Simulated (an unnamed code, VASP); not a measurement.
**Si: VASP beside the unnamed code**

INCAR

```
PREC     = Accurate       # precision mode
ENCUT    = 520            # plane-wave cutoff, eV
EDIFF    = 1E-7           # SCF threshold, eV
ISMEAR   = 0              # smearing method
SIGMA    = 0.03           # smearing width, eV
LREAL    = F              # projectors in reciprocal space
LASPH    = T              # aspherical terms in the spheres
NELM     = 60             # most SCF steps
ALGO     = Normal         # electronic algorithm
ISIF     = 2              # what is computed and relaxed
LWAVE    = F              # write WAVECAR
LCHARG   = F              # write CHGCAR
GGA      = PE             # functional
NBANDS   = 26             # bands
```

Contents of KPOINTS:

```
Automatic mesh
0
Gamma
  10 10 6
```

File POSCAR:

```
Si
1.0
    7.0339052071     -1.9559643326      0.0238396596
    7.0339052071      1.9559643326      0.0238396596
   -0.7382917970      0.0000000000      6.1723077119
Si
8
Direct
   -0.0089030857      0.1202274187      0.8741221558
    0.8797725813      1.0089030857      0.1258778442
    0.4876998543      0.6307607171      0.6536328742
    0.3692392829      0.5123001457      0.3463671258
    0.3934008639      0.0323862543      0.0570686657
    0.9676137457      0.6065991361      0.9429313343
    0.6826141483      0.7714373909      0.5855965457
    0.2285626091      0.3173858517      0.4144034543
```

Input for the unnamed code:

```yaml
crystal:
  lattice:
    - [7.0339052071, -1.9559643326, 0.0238396596]
    - [7.0339052071, 1.9559643326, 0.0238396596]
    - [-0.738291797, 0.0, 6.1723077119]
  atoms:
    - { symbol: Si, position: [-0.0089030857, 0.1202274187, 0.8741221558] }
    - { symbol: Si, position: [0.8797725813, 1.0089030857, 0.1258778442] }
    - { symbol: Si, position: [0.4876998543, 0.6307607171, 0.6536328742] }
    - { symbol: Si, position: [0.3692392829, 0.5123001457, 0.3463671258] }
    - { symbol: Si, position: [0.3934008639, 0.0323862543, 0.0570686657] }
    - { symbol: Si, position: [0.9676137457, 0.6065991361, 0.9429313343] }
    - { symbol: Si, position: [0.6826141483, 0.7714373909, 0.5855965457] }
    - { symbol: Si, position: [0.2285626091, 0.3173858517, 0.4144034543] }
basis:
  ecutwfc: 420
kpoints:
  mp_grid: { grid: [10, 10, 6] }
hamiltonian:
  xc: pbe
  pseudopotentials: { kind: paw, paw: { folder: soft_1 } }
scf:
  occupations: { method: gaussian, width: 0.03 }
output:
  forces: true
  stress: true
  eigenvalues: true
```

Change from the starting cell: mode 4 frozen in at -0.698 Å, strain +e along z and -e/2 along x and y -0.0233.

Alike in both runs: task single point; functional PBE; k mesh 10 × 10 × 6; occupations gaussian, width 0.03 eV; no spin polarisation.

```csv
,VASP,unnamed code
version,VASP 6.6.1,unnamed code
potentials or method,"VASP PAW PBE potentials, release 64 (Si)","scalar-relativistic, plane waves, PAW"
plane-wave cutoff (eV),520,420
valence electrons in the cell,32,32
```

```tsv
	VASP	unnamed code	unnamed code less VASP
gap on the k mesh at the Fermi level (eV)	0.02	0.03	+0.001
least direct gap on the mesh (eV)	0.61	0.61	0.000
pressure (GPa)	-2.9	-2.8	+0.05
traceless stress, the component that is largest in VASP (GPa)	2.38	2.38	-0.009
rms of the force components (eV/Å)	0.569	0.570	+0.0006
```

Atom by atom the forces differ by 0.002 eV/Å (rms over components). The functional is the same, so the differences come from potentials, cutoffs and numerics.

Run times:

- unnamed code: 18 s of wall time on 4 threads of an Arm Neoverse V1, started by `dft run input.yaml --threads 4 --pin off --max-ram 8192MiB --backend cpu --events-out ev --progress --plain --runs-dir out`.

Each run was timed once on a shared host, so it is rough. A time includes anything else that the run computed. The unnamed code was a development build. These times show the scale of the cost.
